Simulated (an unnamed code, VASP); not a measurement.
One calculation of K, two programs

```
K
1.0
     4.41442    0.00000    0.00000
    -0.00151    4.41905    0.00000
    -2.14573   -2.18730    8.01012
K
2
Direct
  0.36881 0.62096 0.75064
  0.63119 0.37904 0.24936
```

Alike in both runs: task single point; functional r2SCAN; k mesh 6 × 6 × 4; occupations gaussian, width 0.1 eV; no spin polarisation.

|  | VASP | unnamed code |
| --- | --- | --- |
| version | VASP 6.6.1 | unnamed code |
| potentials or method | VASP PAW PBE potentials, release 64 (K_sv) | scalar-relativistic, plane waves, PAW |
| plane-wave cutoff (eV) | 520 | 500 |
| valence electrons in the cell | 18 | 18 |

The unnamed code gave:

| Property | Result |
| --- | --- |
| gap on the k mesh at the Fermi level (eV) | none |
| pressure (GPa) | 0.0 |
| traceless stress, the component that is largest in VASP (GPa) | 0.14 |
| rms of the force components (eV/Å) | 0.003 |

Problem. Which values does VASP return?

Solution. gap on the k mesh at the Fermi level (eV): none; pressure (GPa): 0.0; traceless stress, the component that is largest in VASP (GPa): 0.15; rms of the force components (eV/Å): 0.003.

VASP's potentials were made for PBE, not for r2SCAN. Atom by atom the forces differ by 0.000 eV/Å (rms over components). A gap of «none» marks a metal or a gap that the smearing closes.
